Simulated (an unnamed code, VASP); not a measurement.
# RuRh2: VASP beside the unnamed code

```xyz
6
Lattice="3.8559 0.0000 0.0000 0.0000 3.8559 0.0000 0.0000 0.0000 5.5510" Properties=species:S:1:pos:R:3 pbc="T T T"
Ru    0.0000    0.0000    0.0000
Ru    1.9279    1.9279    2.7755
Rh    0.0000    1.9279    1.1269
Rh    0.0000    1.9279    3.9023
Rh    1.9279    0.0000    1.6486
Rh    1.9279    0.0000    4.4241
```

Alike in both runs: task relaxation of cell and atoms; functional PBE; k mesh 4 × 4 × 4; occupations gaussian, width 0.1 eV; no spin polarisation.

|  | VASP | unnamed code |
| --- | --- | --- |
| version | VASP 6.6.1 | unnamed code |
| potentials or method | VASP PAW PBE potentials, release 64 (Ru_sv, Rh_sv_GW) | scalar-relativistic, plane waves, PAW |
| plane-wave cutoff (eV) | 620 | 420 |
| valence electrons in the cell | 100 | 100 |

The unnamed code gave:

* gap on the k mesh at the Fermi level, each at its own relaxed structure (eV): none
* relaxed volume (Å³/atom): 16.60
* relaxed length of the cell vector where the two differ most in proportion (Å): 6.743

Problem. What did VASP give for the same quantities?

Solution. gap on the k mesh at the Fermi level, each at its own relaxed structure (eV): none; relaxed volume (Å³/atom): 16.55; relaxed length of the cell vector where the two differ most in proportion (Å): 5.703.

A gap of «none» marks a metal or a gap that the smearing closes. One of these differences is far larger than is usual between the two programs; its cause wasn't traced.

The k mesh is coarse, so the values compare programs but aren't converged. Noted on VASP's run: the volume moved by over 15 %.

How long it took:

- unnamed code: 88 s of wall time on 1 thread of an Intel Xeon Platinum 8259CL (Skylake/Cascade Lake), started by `dft run input.yaml --threads 1 --pin off --max-ram 2560MiB --backend cpu --events-out ev --progress --plain --runs-dir out`.

Each time is that of a single run on a shared host, so it is rough. The unnamed code's time covers its whole relaxation, of 12 steps. The unnamed code was a development build. These times show the scale of the cost.
